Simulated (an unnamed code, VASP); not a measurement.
One calculation of ZnO, two programs

```
Zn O
1.0
     3.24940   -0.01625   -0.01625
    -1.63877    2.82219   -0.00595
    -0.02602   -0.02602    5.20380
Zn O
2 2
Cartesian
  -0.0094 1.8760 -0.0094
  1.6070 0.9169 2.5891
  -0.0193 1.8661 1.9790
  1.5971 0.9069 4.5775
```

Change from the starting cell: equal xy, yz and zx shear strains of -1 %, crystal datasets.

Alike in both runs: task electric field gradients; functional LDA; k mesh 11 × 11 × 6; occupations fermi-dirac, width 0.02 eV; no spin polarisation.

|  | VASP | unnamed code |
| --- | --- | --- |
| version | VASP 6.6.1 | unnamed code |
| potentials or method | VASP PAW LDA potentials, release 64 (Zn, O), cutoff 520 eV | all-electron PAW with datasets made for the crystal, scalar-relativistic |

```tsv
	VASP	unnamed code	unnamed code less VASP
pressure (GPa)	-6.0	-7.0	-1.03
traceless stress, the component that is largest in VASP (GPa)	0.90	0.87	-0.030
rms of the force components (eV/Å)	0.058	0.054	-0.0035
size of Vzz on the site where it differs most (V/Å²)	8.7	8.0	-0.77
```

LDA's correlation is that of Perdew and Zunger in VASP and of Perdew and Wang (1992) in the unnamed code. Atom by atom the forces differ by 0.004 eV/Å (rms over components). The unnamed code ran all-electron here, and VASP with PAW potentials.

How long it took:

- unnamed code: 178 s of wall time on 1 thread of an Arm Neoverse V1, started by `dft run input.yaml --threads 1 --pin off --max-ram 6144MiB --backend cpu --events-out ev --progress --plain --runs-dir out`.

Each run was timed once on a shared host, so it is rough. A time includes anything else that the run computed. The unnamed code was a development build.
